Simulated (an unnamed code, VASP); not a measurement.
**TaC in VASP and in the unnamed code**

```
CELL_PARAMETERS angstrom
0.00000 2.19296 2.19296
2.19296 0.00000 2.19296
2.19296 2.19296 0.00000
ATOMIC_POSITIONS crystal
Ta 0.00000 0.00000 0.00000
C 0.50000 0.50000 0.50000
```

Alike in both runs: task single point; functional PBE; k mesh 10 × 10 × 10; occupations fermi-dirac, width 0.05 eV; no spin polarisation.

|  | VASP | unnamed code |
| --- | --- | --- |
| version | VASP 6.6.1 | unnamed code |
| potentials or method | VASP PAW PBE potentials, release 64 (Ta_pv, C) | unnamed-code PAW soft_1 |
| plane-wave cutoff (eV) | 600 | 420 |
| valence electrons in the cell | 15 | 17 |

|  | VASP | unnamed code | unnamed code less VASP |
| --- | --- | --- | --- |
| gap on the k mesh at the Fermi level (eV) | none | none | - |
| pressure (GPa) | 23.0 | 22.3 | -0.77 |

A gap of «none» marks a metal or a gap that the smearing closes. The functional is the same, so the differences come from potentials, cutoffs and numerics. VASP's potentials hold 15 valence electrons a cell and the unnamed code's 17, so a difference there can come from the potentials and not from the codes.

Neither program's run includes spin-orbit coupling.

Run times:

|  | VASP | unnamed code |
| --- | --- | --- |
| wall time | not given | 0.95 s |
| run on | 1 core | 1 thread |
| processor | Intel Xeon Platinum 8259CL (Skylake/Cascade Lake) | Intel Xeon at 2.3 GHz |
| launch command | `mpirun -np 1 vasp_std > vasp.out` | `dft run input.yaml --threads 1 --pin off --max-ram 3584MiB --backend cpu --events-out ev --progress --plain --runs-dir out` |

Each time is that of a single run on a host shared with other jobs, which can slow it. A run may also have computed things that aren't shown. The unnamed code was a development build. These times show the scale of the cost.
